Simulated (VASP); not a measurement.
# SiC2 (P4_2/mnm) in VASP: single point with PBE

Aim: the single point of SiC2 with PBE.

Everything below comes from runs of VASP 6.6.1. Logs are shortened: lines on timing, memory, paths and dates and some standing lists are left out, and cuts for length are marked.

## Step 1: The cell of the first run

It takes space group P4_2/mnm (No. 136, tetragonal). The conventional cell has a = 4.545 Å, b = 4.545 Å, c = 2.947 Å, α = 90.00°, β = 90.00°, γ = 90.00°. Si (site symmetry mmm) has 6 C at 1.88 to 1.99 Å within 2.5 Å. Within 2.5 Å of C (site symmetry m2m) lie 3 Si at 1.88 to 1.99 Å.

## Step 2: Single point, PBE

Contents of INCAR:

```
SYSTEM = SiC2
ALGO = Normal
EDIFF = 1E-6
ENCUT = 600
GGA = PE
GGA_COMPAT = .False.
ISIF = 2
ISMEAR = 0
LASPH = .True.
LCHARG = .False.
LREAL = .False.
LWAVE = .False.
NBANDS = 21
NELM = 120
PREC = Accurate
SIGMA = 0.1
```

Contents of KPOINTS:

```
Automatic mesh
0
Gamma
  8 8 12
  0.5 0.5 0.5
```

Contents of POSCAR:

```
SiC2
1.0
    4.5452460195      0.0000000000      0.0000000000
    0.0000000000      4.5452460195      0.0000000000
    0.0000000000      0.0000000000      2.9468772969
Si C
2 4
Direct
    0.0000000000      0.0000000000      0.0000000000
    0.5000000000      0.5000000000      0.5000000000
    0.2929606817      0.2929606817      0.0000000000
    0.2070393183      0.7929606817      0.5000000000
    0.7070393183      0.7070393183      0.0000000000
    0.7929606817      0.2070393183      0.5000000000
```

Potentials or basis: VASP PAW PBE potentials, release 64 (Si, C).

Started as:

```console
$ cat potpaw_PBE.64/Si/POTCAR potpaw_PBE.64/C/POTCAR > POTCAR
$ mpirun -np 1 vasp_std > vasp.out
```

OUTCAR:

```text
SYSTEM = SiC2
   EDIFF = 1E-6
   ENCUT = 600
   GGA = PE
   ISIF = 2
   ISMEAR = 0
   LASPH = .True.
   LREAL = .False.
   NELM = 120
   PREC = Accurate

 ion  position               nearest neighbor table
   1  0.000  0.000  0.000-   3 1.88   5 1.88   4 1.99   6 1.99   4 1.99   6 1.99
   2  0.500  0.500  0.500-   4 1.88   6 1.88   5 1.99   3 1.99   3 1.99   5 1.99
   3  0.293  0.293  0.000-   1 1.88   2 1.99   2 1.99
   4  0.207  0.793  0.500-   2 1.88   1 1.99   1 1.99
   5  0.707  0.707  0.000-   1 1.88   2 1.99   2 1.99
   6  0.793  0.207  0.500-   2 1.88   1 1.99   1 1.99

  LATTYP: Found a simple tetragonal cell.
 ALAT       =     4.5452460195
 C/A-ratio  =     0.6483427485

  Lattice vectors:

 A1 = (   4.5452460195,   0.0000000000,   0.0000000000)
 A2 = (   0.0000000000,   4.5452460195,   0.0000000000)
 A3 = (   0.0000000000,   0.0000000000,   2.9468772969)

Analysis of symmetry for initial positions (statically):
=====================================================================
 Subroutine PRICEL returns:
 Original cell was already a primitive cell.

 Routine SETGRP: Setting up the symmetry group for a
 simple tetragonal supercell.

 Subroutine GETGRP returns: Found 16 space group operations
 (whereof  8 operations were pure point group operations)
 out of a pool of 16 trial point group operations.

The static configuration has the point symmetry D_2h.
 The point group associated with its full space group is D_4h.

Analysis of symmetry for dynamics (positions and initial velocities):
=====================================================================
 Subroutine PRICEL returns:
 Original cell was already a primitive cell.

 Routine SETGRP: Setting up the symmetry group for a
 simple tetragonal supercell.

 Subroutine GETGRP returns: Found 16 space group operations
 (whereof  8 operations were pure point group operations)
 out of a pool of 16 trial point group operations.

The dynamic configuration has the point symmetry D_2h.
 The point group associated with its full space group is D_4h.

 Subroutine INISYM returns: Found 16 space group operations
 (whereof  8 operations are pure point group operations),
 and found     1 'primitive' translations

----------------------------------------------------------------------------------------

                                     Primitive cell

  volume of cell :      60.8803

  direct lattice vectors                    reciprocal lattice vectors
     4.545246020  0.000000000  0.000000000     0.220010093  0.000000000  0.000000000
     0.000000000  4.545246020  0.000000000     0.000000000  0.220010093  0.000000000
     0.000000000  0.000000000  2.946877297     0.000000000  0.000000000  0.339342259

  length of vectors
     4.545246020  4.545246020  2.946877297     0.220010093  0.220010093  0.339342259

  position of ions in fractional coordinates (direct lattice)
     0.000000000  0.000000000  0.000000000
     0.500000000  0.500000000  0.500000000
     0.292960682  0.292960682  0.000000000
     0.207039318  0.792960682  0.500000000
     0.707039318  0.707039318  0.000000000
     0.792960682  0.207039318  0.500000000

  ion indices of the primitive-cell ions
   primitive index   ion index
                 1           1
                 2           2
                 3           3
                 4           4
                 5           5
                 6           6

----------------------------------------------------------------------------------------

 KPOINTS: Automatic mesh

Automatic generation of k-mesh.
 Grid dimensions read from file:
 generate k-points for:    8    8   12

 Generating k-lattice:

  Cartesian coordinates                     Fractional coordinates (reciprocal lattice)
     0.027501262  0.000000000  0.000000000     0.125000000  0.000000000  0.000000000
     0.000000000  0.027501262  0.000000000     0.000000000  0.125000000  0.000000000
     0.000000000  0.000000000  0.028278522     0.000000000  0.000000000  0.083333333

  Length of vectors
     0.027501262  0.027501262  0.028278522

  Shift w.r.t. Gamma in fractional coordinates (k-lattice)
     0.500000000  0.500000000  0.500000000

 Subroutine IBZKPT returns following result:
 ===========================================

 Found     60 irreducible k-points:

 Following reciprocal coordinates:
            Coordinates               Weight
  0.062500  0.062500  0.041667      8.000000
  0.187500  0.062500  0.041667     16.000000
  0.312500  0.062500  0.041667     16.000000
  0.437500  0.062500  0.041667     16.000000
  0.187500  0.187500  0.041667      8.000000
  0.312500  0.187500  0.041667     16.000000
[... 16 lines left out ...]
  0.312500  0.062500  0.208333     16.000000
  0.437500  0.062500  0.208333     16.000000
 [... further k-points ...]
   k-points           NKPTS =     60   k-points in BZ     NKDIM =     60   number of bands    NBANDS=     21
   number of dos      NEDOS =    301   number of ions     NIONS =      6
   total plane-waves  NPLWV =  31104
   dimension x,y,z NGX =    36 NGY =   36 NGZ =   24
   dimension x,y,z NGXF=    72 NGYF=   72 NGZF=   48
   ions per type =               2   4
   NGX,Y,Z   is equivalent  to a cutoff of  13.17, 13.17, 13.54 a.u.
   NGXF,Y,Z  is equivalent  to a cutoff of  26.33, 26.33, 27.08 a.u.
 SYSTEM =  SiC2
   PREC   = accura    normal or accurate (medium, high low for compatibility)
   ISTART =      0    job   : 0-new  1-cont  2-samecut
   ICHARG =      2    charge: 1-file 2-atom 10-const
   ISPIN  =      1    spin polarized calculation?
   LNONCOLLINEAR =      F non collinear calculations
   LSORBIT =      F    spin-orbit coupling
   LASPH  =      T    aspherical Exc in radial PAW
   ENCUT  =  600.0 eV  44.10 Ry    6.64 a.u.   9.08  9.08  5.89*2*pi/ulx,y,z
   NELM   =    120;   NELMIN=  2; NELMDL= -5     # of ELM steps
   EDIFF  = 0.1E-05   stopping-criterion for ELM
   LREAL  =      F    real-space projection
   EDIFFG = 0.1E-04   stopping-criterion for IOM
   NSW    =      0    number of steps for IOM
   IBRION =     -1    ionic relax: 0-MD 1-quasi-New 2-CG
   NFREE  =      0    steps in history (QN), initial steepest desc. (CG)
   ISIF   =      2    stress and relaxation
   ISYM   =      2    0-nonsym 1-usesym 2-fastsym
   POTIM  = 0.5000    time-step for ionic-motion
   TEBEG  =    0.0;   TEEND  =   0.0 temperature during run
   PSTRESS=    0.0 pullay stress
   NELECT =      24.0000    total number of electrons
   NUPDOWN=      -1.0000    fix difference up-down
   EMIN   =  10.00;   EMAX   =-10.00  energy-range for DOS
   EFERMI =   0.00;   METHOD = LEGACY
   ISMEAR =     0;   SIGMA  =   0.10  broadening in eV -4-tet -1-fermi 0-gaus
   EFERMI_NEDOS =   21; number of points for ismear=-14 and -15
   IALGO  =     38    algorithm
   IMIX   =      4    mixing-type and parameters
     AMIX     =   0.40;   BMIX     =  1.00
     AMIX_MAG =   1.60;   BMIX_MAG =  1.00
  volume/ion in A,a.u.               =      10.15        68.47
  Fermi-wavevector in a.u.,A,eV,Ry     =   1.200382  2.268394 19.604879  1.440918
  Thomas-Fermi vector in A             =   2.336220
   LORBIT       =      0    0 simple, 1 ext, 2 COOP (PROOUT), +10 PAW based schemes
   GGA     = PE    functional components
   LHFCALC =     F    Hartree Fock is set to
   AEXX    =    0.0000 exact exchange contribution
   IVDW    =     0    specifies the selected vdW correction
   LEPSILON=     F    determine dielectric tensor
   LRPA    =     F    only Hartree local field effects (RPA)
 non-spin polarized calculation
 Gauss-broadening in eV      SIGMA  =   0.10
  energy-cutoff  :      600.00
  volume of cell :       60.88
 maximum number of plane-waves:      2048
   NGX = 19   NGY = 19   NGZ = 11

 number of electron      24.0000001 magnetization

 Free energy of the ion-electron system (eV)
  ---------------------------------------------------
  ext. energy  EPLUGINS =         0.00000000
  ---------------------------------------------------
  free energy    TOTEN  =       -36.70742950 eV

  energy without entropy =      -36.69022255  energy(sigma->0) =      -36.69882602

 E-fermi :   6.5438     XC(G=0): -11.2662

 val. band max:        6.5365460578   @ k =   0.3125   0.1875   0.3750
 cond. band min:       6.5461118653   @ k =   0.4375   0.4375   0.0417
 fundamental gap:      0.0095658075
 Fermi energy:         6.5437682903

 k-point     1 :       0.0625    0.0625    0.0417
  band No.  band energies     occupation
      1      -8.9745      2.00000
      2      -4.7567      2.00000
      3      -4.0283      2.00000
      4      -3.3782      2.00000
      5      -0.3143      2.00000
      6       2.1548      2.00000
[... 13 lines left out ...]
     20      15.7829      0.00000
     21      15.8224      0.00000

 k-point     2 :       0.1875    0.0625    0.0417
  band No.  band energies     occupation
      1      -8.7981      2.00000
      2      -5.5759      2.00000
      3      -3.9450      2.00000
      4      -2.6543      2.00000
      5      -0.7504      2.00000
      6       1.9394      2.00000
[... 13 lines left out ...]
     20      15.9117      0.00000
     21      16.1276      0.00000

 k-point     3 :       0.3125    0.0625    0.0417
  band No.  band energies     occupation
      1      -8.4484      2.00000
      2      -6.4625      2.00000
      3      -3.6558      2.00000
      4      -2.3521      2.00000
      5      -0.9281      2.00000
      6       1.1469      2.00000
[... 13 lines left out ...]
     20      15.9632      0.00000
     21      16.1828      0.00000
[... 457 lines left out ...]
 k-point    23 :       0.3125    0.0625    0.2083
  band No.  band energies     occupation
      1      -7.8533      2.00000
      2      -5.8972      2.00000
      3      -3.2664      2.00000
      4      -2.2369      2.00000
      5      -0.6539      2.00000
      6       1.2730      2.00000
[... 13 lines left out ...]
     20      16.9239      0.00000
     21      17.6588      0.00000

 k-point    24 :       0.4375    0.0625    0.2083
  band No.  band energies     occupation
      1      -7.3439      2.00000
      2      -6.6842      2.00000
      3      -2.9085      2.00000
      4      -2.5167      2.00000
      5      -0.0000      2.00000
      6       0.7026      2.00000
[... 13 lines left out ...]
     20      16.7249      0.00000
     21      17.2923      0.00000

 [... further k-points ...]

------------------------ aborting loop because EDIFF is reached ----------------------------------------

  FORCE on cell =-STRESS in cart. coord.  units (eV):
  Direction    XX          YY          ZZ          XY          YZ          ZX
  --------------------------------------------------------------------------------------
  -------------------------------------------------------------------------------------
  Total       -0.1342679     -0.1342679     -0.0907258      0.0000000      0.0000000      0.0000000
  in kB       -3.5335076     -3.5335076     -2.3876160      0.0000000      0.0000000      0.0000000
  external PRESSURE =      -3.1515437 kB  Pullay stress =       0.0000000 kB

 VOLUME and BASIS-vectors are now :
 -----------------------------------------------------------------------------
  energy-cutoff  :      600.00
  volume of cell :       60.88
      direct lattice vectors                 reciprocal lattice vectors
     4.545246020  0.000000000  0.000000000     0.220010093  0.000000000  0.000000000
     0.000000000  4.545246020  0.000000000     0.000000000  0.220010093  0.000000000
     0.000000000  0.000000000  2.946877297     0.000000000  0.000000000  0.339342259

 POSITION                                       TOTAL-FORCE (eV/Angst)
 -----------------------------------------------------------------------------------
      0.00000      0.00000      0.00000         0.000000     -0.000000     -0.000000
      2.27262      2.27262      1.47344         0.000000     -0.000000     -0.000000
      1.33158      1.33158      0.00000         0.005725      0.005725     -0.000000
      0.94104      3.60420      1.47344        -0.005725      0.005725     -0.000000
      3.21367      3.21367      0.00000        -0.005725     -0.005725      0.000000
      3.60420      0.94104      1.47344         0.005725     -0.005725      0.000000
 -----------------------------------------------------------------------------------
    total drift:                                0.000000     -0.000000     -0.000000

  FREE ENERGIE OF THE ION-ELECTRON SYSTEM (eV)
  ---------------------------------------------------
  free  energy   TOTEN  =       -36.7074294990 eV

  energy  without entropy=      -36.6902225460  energy(sigma->0) =      -36.69882602
```

It took 74 s on 1 thread of Intel Xeon 8481C, shared host; peak memory 0.22 GiB.

What came out:

```yaml
Free_energy: -36.7074 eV
Pressure: -0.3 GPa
Largest_force: 0.008 eV/Å
Band_gap_on_the_k_mesh: zero (bands 12 and 13 overlap by 1.93 eV)
```

Forces in eV/Å, atoms in the order of the input:
```
Si   0.000  0.000  0.000
Si   0.000  0.000  0.000
C    0.006  0.006  0.000
C   -0.006  0.006  0.000
C   -0.006 -0.006  0.000
C    0.006 -0.006  0.000
```
